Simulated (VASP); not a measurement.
# LiCl (Fm-3m) in VASP: a series of runs, part 2 of 2

VASP 6.6.1. The steps go on from the part before.

## 3. Single point, LDA

This run uses another cell than the first one, of 15.29 Å³/atom.

The input, INCAR:

```
SYSTEM = LiCl
PREC = Accurate
ENCUT = 750
EDIFF = 1E-6
ISMEAR = -1
SIGMA = 0.1
LREAL = .False.
LASPH = .True.
NELM = 120
ALGO = Normal
ISIF = 2
LWAVE = .False.
LCHARG = .True.
GGA = CA
LELF = .True.
LVHAR = .True.
NBANDS = 12
GGA_COMPAT = .False.
```

The input, KPOINTS:

```
Automatic mesh
0
Gamma
  12 12 12
  0 0 0
```

The input, POSCAR:

```
LiCl
1.0
    0.0000000000      2.4820631185      2.4820631185
    2.4820631185      0.0000000000      2.4820631185
    2.4820631185      2.4820631185      0.0000000000
Li Cl
1 1
Direct
    0.0000000000      0.0000000000      0.0000000000
    0.5000000000      0.5000000000      0.5000000000
```

Potentials or basis: VASP PAW LDA potentials, release 64 (Li_sv, Cl).

The run is started by

```sh
> cat potpaw_LDA.64/Li_sv/POTCAR potpaw_LDA.64/Cl/POTCAR > POTCAR
> mpirun -np 1 vasp_std > vasp.out
```

OUTCAR:

```text
SYSTEM = LiCl
   PREC = Accurate
   ENCUT = 750
   EDIFF = 1E-6
   ISMEAR = -1
   LREAL = .False.
   LASPH = .True.
   NELM = 120
   ISIF = 2
   GGA = CA

 ion  position               nearest neighbor table
   1  0.000  0.000  0.000-   2 2.48   2 2.48   2 2.48   2 2.48   2 2.48   2 2.48
   2  0.500  0.500  0.500-   1 2.48   1 2.48   1 2.48   1 2.48   1 2.48   1 2.48

  LATTYP: Found a face centered cubic cell.
 ALAT       =     4.9641262370

  Lattice vectors:

 A1 = (   0.0000000000,   2.4820631185,   2.4820631185)
 A2 = (   2.4820631185,   0.0000000000,   2.4820631185)
 A3 = (   2.4820631185,   2.4820631185,   0.0000000000)

Analysis of symmetry for initial positions (statically):
=====================================================================
 Subroutine PRICEL returns:
 Original cell was already a primitive cell.

 Routine SETGRP: Setting up the symmetry group for a
 face centered cubic supercell.

 Subroutine GETGRP returns: Found 48 space group operations
 (whereof 48 operations were pure point group operations)
 out of a pool of 48 trial point group operations.

The static configuration has the point symmetry O_h .

Analysis of symmetry for dynamics (positions and initial velocities):
=====================================================================
 Subroutine PRICEL returns:
 Original cell was already a primitive cell.

 Routine SETGRP: Setting up the symmetry group for a
 face centered cubic supercell.

 Subroutine GETGRP returns: Found 48 space group operations
 (whereof 48 operations were pure point group operations)
 out of a pool of 48 trial point group operations.

The dynamic configuration has the point symmetry O_h .

 Subroutine INISYM returns: Found 48 space group operations
 (whereof 48 operations are pure point group operations),
 and found     1 'primitive' translations

----------------------------------------------------------------------------------------

                                     Primitive cell

  volume of cell :      30.5822
[... 118 lines left out ...]
   LEPSILON=     F    determine dielectric tensor
   LRPA    =     F    only Hartree local field effects (RPA)
 non-spin polarized calculation
  energy-cutoff  :      750.00
  volume of cell :       30.58
 maximum number of plane-waves:      1458
   NGX = 15   NGY = 15   NGZ = 15

 number of electron      10.0000000 magnetization

 number of electron       9.9999999 magnetization

 Free energy of the ion-electron system (eV)
  ---------------------------------------------------
  ext. energy  EPLUGINS =         0.00000000
  ---------------------------------------------------
  free energy    TOTEN  =        -8.09448887 eV

  energy without entropy =       -8.09448887  energy(sigma->0) =       -8.09448887

 E-fermi :   3.4524     XC(G=0):  -9.5880

 val. band max:        1.2555223423   @ k =  -0.0833   0.0833   0.0000
 cond. band min:       7.7632486464   @ k =   0.5000   0.0000   0.0000
 fundamental gap:      6.5077263041
 Fermi energy:         3.4523674607

 k-point     1 :       0.0000    0.0000    0.0000
  band No.  band energies     occupation
      1     -41.0813      2.00000
      2     -12.4550      2.00000
      3       1.2492      2.00000
      4       1.2492      2.00000
      5       1.2492      2.00000
      6       7.8582      0.00000
      7      13.0629      0.00000
      8      13.0629      0.00000
      9      13.0629      0.00000
     10      15.9275      0.00000
     11      15.9924      0.00000
     12      16.0408      0.00000
[... 331 lines left out ...]
 k-point    24 :      -0.4167    0.1667    0.0000
  band No.  band energies     occupation
      1     -41.0754      2.00000
      2     -11.6311      2.00000
      3      -1.8669      2.00000
      4       0.0066      2.00000
      5       0.7616      2.00000
      6       8.7747      0.00000
      7      10.6603      0.00000
      8      11.1312      0.00000
      9      13.9082      0.00000
     10      17.7105      0.00000
     11      17.7882      0.00000
     12      19.1280      0.00000

 [... further k-points ...]

------------------------ aborting loop because EDIFF is reached ----------------------------------------

  FORCE on cell =-STRESS in cart. coord.  units (eV):
  Direction    XX          YY          ZZ          XY          YZ          ZX
  --------------------------------------------------------------------------------------
  -------------------------------------------------------------------------------------
  Total       -0.0123862     -0.0123862     -0.0123862      0.0000000      0.0000000      0.0000000
  in kB       -0.6489030     -0.6489030     -0.6489030      0.0000000      0.0000000      0.0000000
  external PRESSURE =      -0.6489030 kB  Pullay stress =       0.0000000 kB

 VOLUME and BASIS-vectors are now :
 -----------------------------------------------------------------------------
  energy-cutoff  :      750.00
  volume of cell :       30.58
      direct lattice vectors                 reciprocal lattice vectors
     0.000000000  2.482063119  2.482063119    -0.201445320  0.201445320  0.201445320
     2.482063119  0.000000000  2.482063119     0.201445320 -0.201445320  0.201445320
     2.482063119  2.482063119  0.000000000     0.201445320  0.201445320 -0.201445320

 POSITION                                       TOTAL-FORCE (eV/Angst)
 -----------------------------------------------------------------------------------
      0.00000      0.00000      0.00000         0.000000     -0.000000      0.000000
      2.48206      2.48206      2.48206         0.000000      0.000000     -0.000000
 -----------------------------------------------------------------------------------
    total drift:                               -0.000000     -0.000000      0.000000

  FREE ENERGIE OF THE ION-ELECTRON SYSTEM (eV)
  ---------------------------------------------------
  free  energy   TOTEN  =        -8.0944888746 eV

  energy  without entropy=       -8.0944888745  energy(sigma->0) =       -8.09448887
```

OSZICAR:

```text
N       E                     dE             d eps       ncg     rms          rms(c)
DAV:   1     0.476007219588E+02    0.47601E+02   -0.52587E+03  1728   0.101E+03
DAV:   2    -0.515794351555E+01   -0.52759E+02   -0.50351E+02  2192   0.162E+02
DAV:   3    -0.808162553454E+01   -0.29237E+01   -0.29129E+01  2320   0.393E+01
DAV:   4    -0.816361519411E+01   -0.81990E-01   -0.81956E-01  2356   0.631E+00
DAV:   5    -0.816439386378E+01   -0.77867E-03   -0.77866E-03  2352   0.603E-01    0.253E+00
DAV:   6    -0.810218435691E+01    0.62210E-01   -0.10719E-01  2132   0.149E+00    0.175E+00
DAV:   7    -0.809469317740E+01    0.74912E-02   -0.29400E-02  2632   0.874E-01    0.839E-01
DAV:   8    -0.809450828999E+01    0.18489E-03   -0.23908E-03  2400   0.330E-01    0.132E-01
DAV:   9    -0.809448187369E+01    0.26416E-04   -0.10202E-04  2124   0.678E-02    0.263E-02
DAV:  10    -0.809448893409E+01   -0.70604E-05   -0.67005E-06  2096   0.188E-02    0.600E-03
DAV:  11    -0.809448887462E+01    0.59464E-07   -0.94298E-07  1584   0.644E-03
   1 F= -.80944889E+01 E0= -.80944889E+01  d E =-.930994E-10
```

stdout:

```text
POSCAR found type information on POSCAR LiCl
 POSCAR found :  2 types and       2 ions
 scaLAPACK will be used
 LDA part: xc-table for (Slater(with rela. corr.)+CA(PZ))
 , standard interpolation
 POSCAR, INCAR and KPOINTS ok, starting setup
 FFT: planning ... GRIDC
 FFT: planning ... GRID_SOFT
 FFT: planning ... GRID
 WAVECAR not read
 entering main loop
```

Wall time 46 s (1 thread of Intel Xeon 8481C, shared host); peak memory 0.17 GiB.

What came out:

* Free energy: -8.0945 eV
* Pressure: -0.1 GPa
* Band gap on the k mesh: 6.51 eV (least direct gap 6.61 eV)

A k mesh can miss the band edges.
